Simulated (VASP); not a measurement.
Ca7F16 (a cell with a defect): single point with PBE

System: Ca7F16 (a cell with a defect).

```
CELL_PARAMETERS angstrom
0.00000 5.51044 -5.51044
-5.51044 0.00000 -5.51044
-5.51044 5.51044 0.00000
ATOMIC_POSITIONS crystal
Ca 0.00000 0.00000 0.50000
Ca 0.50000 0.50000 0.50000
Ca 0.00000 0.50000 0.50000
Ca 0.50000 0.00000 0.00000
Ca 0.00000 0.00000 0.00000
Ca 0.50000 0.50000 0.00000
Ca 0.00000 0.50000 0.00000
F 0.63711 0.13711 0.08866
F 0.12104 0.13688 0.12104
F 0.63688 0.62104 0.12104
F 0.12104 0.62104 0.12104
F 0.63711 0.13711 0.63711
F 0.08866 0.13711 0.63711
F 0.63711 0.58866 0.63711
F 0.12104 0.62104 0.63688
F 0.87896 0.37896 0.36312
F 0.36289 0.41134 0.36289
F 0.91134 0.86289 0.36289
F 0.36289 0.86289 0.36289
F 0.87896 0.37896 0.87896
F 0.36312 0.37896 0.87896
F 0.87896 0.86312 0.87896
F 0.36289 0.86289 0.91134
```

```yaml
Program: VASP 6.6.1
Task: single point
Functional: PBE
Potentials_or_basis: VASP PAW PBE potentials, release 64 (Ca_sv, F)
Cutoff: 520 eV
k_mesh: 4 × 4 × 4
Occupations: gaussian, width 0.05 eV
Spin: no spin polarisation
```

```json
{"Largest force": "0.008 eV/Å"}
```

Forces in eV/Å, atoms in the order of the input:
```
Ca   0.000  0.000  0.000
Ca   0.000  0.000  0.000
Ca   0.000  0.000  0.000
Ca   0.000  0.000  0.000
Ca   0.000  0.000  0.000
Ca   0.000  0.000  0.000
Ca   0.000  0.000  0.000
F    0.003 -0.003 -0.003
F    0.005  0.005  0.005
F   -0.005 -0.005  0.005
F   -0.005  0.005 -0.005
F   -0.003  0.003 -0.003
F   -0.003 -0.003  0.003
F    0.003  0.003  0.003
F    0.005 -0.005 -0.005
F   -0.005  0.005  0.005
F   -0.003 -0.003 -0.003
F    0.003  0.003 -0.003
F    0.003 -0.003  0.003
F    0.005 -0.005  0.005
F    0.005  0.005 -0.005
F   -0.005 -0.005 -0.005
F   -0.003  0.003  0.003
```

Levels at points of the mesh, in eV from the Fermi level:
| k point | band 88 | band 89 | band 90 | band 91 | band 92 | band 93 | band 94 | band 95 | band 96 | band 97 |
| --- | --- | --- | --- | --- | --- | --- | --- | --- | --- | --- |
| (0.00, 0.00, 0.00) | -0.48 | -0.48 | -0.42 | -0.42 | -0.23 | 6.72 | 7.60 | 7.60 | 8.06 | 8.62 |
| (0.50, 0.00, 0.00) | -0.70 | -0.53 | -0.53 | -0.49 | -0.44 | 7.81 | 7.91 | 7.91 | 7.96 | 8.09 |
| (0.50, 0.50, 0.00) | -0.49 | -0.48 | -0.40 | -0.40 | -0.28 | 7.80 | 8.00 | 8.06 | 8.06 | 8.08 |

Run time: 10 min on 1 thread of Oxide Virtual Turin-like Processor (shared host), peak memory 0.57 GiB.

Caveat: the cell carries a net charge on a neutralising background, which shifts energy and pressure; the cell is charged against a uniform background, so pressure and absolute levels hang on convention.
